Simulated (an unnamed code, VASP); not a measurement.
## One calculation of Si3N4, two programs

```
Si N
1.0
     7.76500    0.00000    0.00000
    -3.88250    6.72469    0.00000
     0.00000    0.00000    5.62750
Si N
12 16
Direct
  0.51191 0.08239 0.19251
  0.91761 0.42952 0.19251
  0.57048 0.48809 0.19251
  0.08239 0.51191 0.69251
  0.42952 0.91761 0.69251
  0.48809 0.57048 0.69251
  0.16762 0.25357 0.98576
  0.74643 0.91405 0.98576
  0.08595 0.83238 0.98576
  0.25357 0.16762 0.48576
  0.91405 0.74643 0.48576
  0.83238 0.08595 0.48576
  0.00000 0.00000 0.98672
  0.00000 0.00000 0.48672
  0.33333 0.66667 0.63412
  0.66667 0.33333 0.13412
  0.34417 0.95433 0.96546
  0.04567 0.38983 0.96546
  0.61017 0.65583 0.96546
  0.95433 0.34417 0.46546
  0.38983 0.04567 0.46546
  0.65583 0.61017 0.46546
  0.31867 0.31597 0.23259
  0.68403 0.00270 0.23259
  0.99730 0.68133 0.23259
  0.31597 0.31867 0.73259
  0.00270 0.68403 0.73259
  0.68133 0.99730 0.73259
```

Alike in both runs: functional PBE; k mesh 4 × 4 × 5; occupations fermi-dirac, width 0.02 eV; no spin polarisation.

The unnamed code relaxed the structure, and its values are those at the end. VASP's run is a single point on that final structure, the one shown.

```csv
,VASP,unnamed code
version,VASP 6.6.1,unnamed code
potentials or method,"VASP PAW PBE potentials, release 64 (Si, N)","plane-wave PAW, scalar-relativistic"
plane-wave cutoff (eV),520,420
valence electrons in the cell,128,128
```

|  | VASP | unnamed code | unnamed code less VASP |
| --- | --- | --- | --- |
| gap on the k mesh at the Fermi level (eV) | 4.68 | 4.69 | +0.007 |
| pressure (GPa) | 3.9 | 4.1 | +0.28 |
| rms of the force components (eV/Å) | 0.006 | 0.003 | -0.0028 |

The unnamed code's warnings: stress scf threshold loose.

How long it took:

|  | unnamed code | VASP |
| --- | --- | --- |
| wall time | 79 s | not given |
| run on | 1 thread | 1 core |
| processor | Intel Xeon 6975P-C (Granite Rapids) | Intel Xeon Platinum 8375C (Ice Lake) |
| launch command | `dft run input.yaml --threads 1 --pin off --max-ram 3072MiB --backend cpu --events-out ev --progress --plain --runs-dir out` | `mpirun -np 1 vasp_std > vasp.out` |

Each run was timed once on a shared host, so it is rough. The unnamed code's time covers its whole relaxation, of 6 steps. The unnamed code was a development build. These times show the scale of the cost.
